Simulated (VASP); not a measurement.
Set up this calculation in VASP 6.6.1, as the native input.

| Property | Result |
| --- | --- |
| Task | relaxation of cell and atoms |
| Functional | PBE |
| Potentials or basis | VASP PAW PBE potentials, release 64 (Er_3, Sc_sv, Sb), 4f in core |
| Cutoff | 500 eV |
| k mesh | 4 × 4 × 2 |
| Occupations | gaussian, width 0.2 eV |
| Spin | no spin polarisation |
| Dipole correction | no |
| Further INCAR settings | ALGO = Normal; EDIFF = 1e-07; IBRION = 2; EDIFFG = -0.08; NSW = 36; ISIF = 3 |

The structure of ErSc2Sb3 lies in POSCAR:

```
ErSc2Sb3
1.0
    4.9644473000      0.0000000000      0.0000000000
   -2.4822236500      4.2993374800      0.0000000000
    0.0000000000      0.0000000000      8.3122108700
Er Sc Sb
1 2 3
Direct
    0.0000000000      0.0000000000      0.0000000000
    0.3333333300      0.6666666700      0.5622479000
    0.6666666700      0.3333333300      0.4377521000
    0.3333333300      0.6666666700      0.2118790200
    0.6666666700      0.3333333300      0.7881209800
    0.0000000000      0.0000000000      0.5000000000
```

The cell was generated, and may not be a known phase.

These files were run (other wordings do the same):

INCAR

```
SYSTEM = ErSc2Sb3
  ALGO = Normal
  EDIFF = 1E-7
  EDIFFG = -0.08
  ENCUT = 500
  GGA = PE
  GGA_COMPAT = .FALSE.
  IBRION = 2
  ISIF = 3
  ISMEAR = 0
  LASPH = .TRUE.
  LCHARG = .FALSE.
  LMAXMIX = 6
  LREAL = .FALSE.
  LWAVE = .FALSE.
  NELM = 200
  NELMIN = 4
  NSW = 36
  PREC = Accurate
  SIGMA = 0.2
```

KPOINTS

```
k-points
0
G
  4 4 2
  0 0 0
```

Potentials or basis: VASP PAW PBE potentials, release 64 (Er_3, Sc_sv, Sb), 4f in core.

Launch:

```sh
$ cat potpaw_PBE.64/Er_3/POTCAR potpaw_PBE.64/Sc_sv/POTCAR potpaw_PBE.64/Sb/POTCAR > POTCAR
$ mpirun -np 1 vasp_std > vasp.out
```

Results of the run:

```yaml
Relaxed_volume: 26.72 Å³/atom
Relaxed_cell: a = 4.246 Å, b = 4.246 Å, c = 10.270 Å, α = 90.00°, β = 90.00°, γ = 120.00°
Space_group_after_relaxing_to_0.1_Å: P-3m1 (No. 164)
Energy_gained_by_relaxing: 481.1 meV/atom
Ionic_steps: 31
Pressure_after_relaxing: 0.1 GPa
Largest_force_after_relaxing: 0.046 eV/Å
Band_gap_on_the_k_mesh: zero (bands 23 and 24 overlap by 1.37 eV)
```

Caveat: the k points lie up to 0.43 Å⁻¹ apart in the final cell, too coarse for converged energies and pressures of a metal; a cell axis changed by over 15 % at a fixed basis, so the end point is rough; spin-orbit coupling is left out, which moves the levels of the heavy elements; the 4f electrons are frozen in the core, so they carry no moment and show no levels; the relaxation stopped at a loose force limit of 0.08 eV/Å, so its end isn't a converged minimum.

Wall time 25 min on 1 thread of Intel(R) Xeon(R) Platinum 8259CL CPU @ 2.50GHz (Skylake/Cascade Lake) (shared host), peak memory 0.32 GiB.
